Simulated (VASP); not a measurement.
Set up this calculation in VASP 6.6.1, as the native input.

```
Task                   : single point
Functional             : PBE
Potentials or basis    : VASP PAW PBE potentials, release 64 (Cu, I)
Cutoff                 : 520 eV
k mesh                 : 8 × 8 × 8
Occupations            : fermi-dirac, width 0.02 eV
Spin                   : no spin polarisation
Dipole correction      : no
Further INCAR settings : ALGO = Normal; EDIFF = 1e-06; NBANDS = 16
```

The structure of CuI lies in POSCAR:

```
CuI
1.0
    0.0000000000      2.9168489913      3.0120291112
    2.9168489913      0.0000000000      3.0120291112
    2.9168489913      2.9168489913      0.0000000000
Cu I
1 1
Direct
    0.0000000000      0.0000000000      0.0000000000
    0.2500000000      0.2500000000      0.2500000000
```

This cell differs from its parent crystal: biaxial xy strain -3.2%.

The input as run:

INCAR

```
ALGO     = Normal         # electronic algorithm
EDIFF    = 1E-6           # SCF threshold, eV
ENCUT    = 520            # plane-wave cutoff, eV
GGA      = PE             # functional
ISIF     = 2              # what is computed and relaxed
ISMEAR   = -1             # smearing method
LASPH    = T              # aspherical terms in the spheres
LCHARG   = F              # write CHGCAR
LREAL    = F              # projectors in reciprocal space
LWAVE    = F              # write WAVECAR
NBANDS   = 16             # bands
NELM     = 100            # most SCF steps
PREC     = Accurate       # precision mode
SIGMA    = 0.02           # smearing width, eV
```

KPOINTS

```
k-points
0
Gamma
  8 8 8
```

Potentials or basis: VASP PAW PBE potentials, release 64 (Cu, I).

Command:

```bash
$ cat potpaw_PBE.64/Cu/POTCAR potpaw_PBE.64/I/POTCAR > POTCAR
$ mpirun -np 1 vasp_std > vasp.out
```

Results of the run:

The pressure is 4.6 GPa and the band gap on the k mesh is 1.36 eV.

Caveat: the cell differs from its parent crystal (biaxial xy strain -3.2%); the cell stands under pressure; spin-orbit coupling is left out, which moves the levels of the heavy elements.

Wall time 15 s on 1 thread of Intel(R) Xeon(R) 6975P-C (Granite Rapids), with other jobs on the host, peak memory 0.2 GiB.
